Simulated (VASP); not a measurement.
Wanted: the native input for a VASP 6.6.1 run.

```yaml
Task: single point
Functional: PBE
Potentials_or_basis: VASP PAW PBE potentials, release 64 (Ge_d, Cr_pv)
Cutoff: 520 eV
k_mesh: 9 × 9 × 9
Occupations: fermi-dirac, width 0.1 eV
Spin: no spin polarisation
Dipole_correction: no
Further_INCAR_settings: ALGO = Normal; EDIFF = 1e-07; NBANDS = 49
```

The structure of CrGe2 lies in POSCAR:

```
CrGe2
1.0
    0.0000000000      3.7361640000      0.0000000000
    3.7361640000      0.0000000000      0.0000000000
    1.8680820000      1.8680820000     -6.1618080000
Ge Cr
4 2
Direct
    0.4160000000      0.4160000000      0.1680000000
    0.1660000000      0.6660000000      0.6680000000
    0.3340000000      0.8340000000      0.3320000000
    0.5840000000      0.5840000000      0.8320000000
    0.0000000000      0.0000000000      0.0000000000
    0.7500000000      0.2500000000      0.5000000000
```

The input as run:

INCAR

```
SYSTEM = CrGe2
PREC = Accurate ; ENCUT = 520
EDIFF = 1E-7 ; ISMEAR = -1
SIGMA = 0.1 ; LREAL = .False.
LASPH = .True. ; NELM = 100
ALGO = Normal ; ISIF = 2
LWAVE = .False. ; LCHARG = .False.
GGA = PE ; NBANDS = 49
```

KPOINTS

```
regular mesh
0
Gamma
  9 9 9
  0 0 0
```

Potentials or basis: VASP PAW PBE potentials, release 64 (Ge_d, Cr_pv).

The run is started by

```bash
$ cat potpaw_PBE.64/Ge_d/POTCAR potpaw_PBE.64/Cr_pv/POTCAR > POTCAR
$ mpirun -np 1 vasp_std > vasp.out
```

It gave:

* Pressure: 36.7 GPa
* Largest force: 1.383 eV/Å
* Band gap on the k mesh: zero (bands 40 and 41 overlap by 0.42 eV)

Caveat: the stress differs along the axes, from 26 to 58 GPa; the run has no spin polarisation; forces of over 1 eV/Å act on the atoms, so gaps and moduli don't describe the material at rest.

Wall time 4.9 min on 1 thread of Oxide Virtual Turin-like Processor (shared host), peak memory 0.33 GiB.
